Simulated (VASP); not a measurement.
CaRe2, 3 atoms in the cell. Symmetry: Fm-3m, No. 225, cubic system. Conventional cell: a = 6.241 Å, b = 6.241 Å, c = 6.241 Å, α = 90.00°, β = 90.00°, γ = 90.00°. Ca (site symmetry m-3m) has 8 Re at 2.70 Å within 3.6 Å. Re (site symmetry -43m) has 4 Ca at 2.70 Å and 6 Re at 3.12 Å within 3.6 Å. 

| Quantity | Value |
| --- | --- |
| Program | VASP 6.6.1 |
| Task | relaxation of cell and atoms |
| Functional | PBE |
| Potentials or basis | VASP PAW PBE potentials, release 64 (Ca_sv, Re) |
| Cutoff | 600 eV |
| k mesh | 14 × 14 × 14 |
| Occupations | gaussian, width 0.1 eV |
| Spin | no spin polarisation |
| Dipole correction | no |
| Further INCAR settings | ALGO = Fast; EDIFF = 1e-06; IBRION = 2; EDIFFG = -0.01; NSW = 100; ISIF = 3 |

Potentials or basis: VASP PAW PBE potentials, release 64 (Ca_sv, Re).

Launch:

```sh
$ cat potpaw_PBE.64/Ca_sv/POTCAR potpaw_PBE.64/Re/POTCAR > POTCAR
$ mpirun -np 1 vasp_std > vasp.out
```

Hardware: 1 thread of Intel(R) Xeon(R) 6975P-C (Granite Rapids), on a shared host.

Question: How long does it take, and how much memory?

Answer: Wall time 4.1 min on 1 thread of Intel(R) Xeon(R) 6975P-C (Granite Rapids) (shared host), peak memory 0.32 GiB. Counts: scf iterations 64, k points 104, ion steps 3.
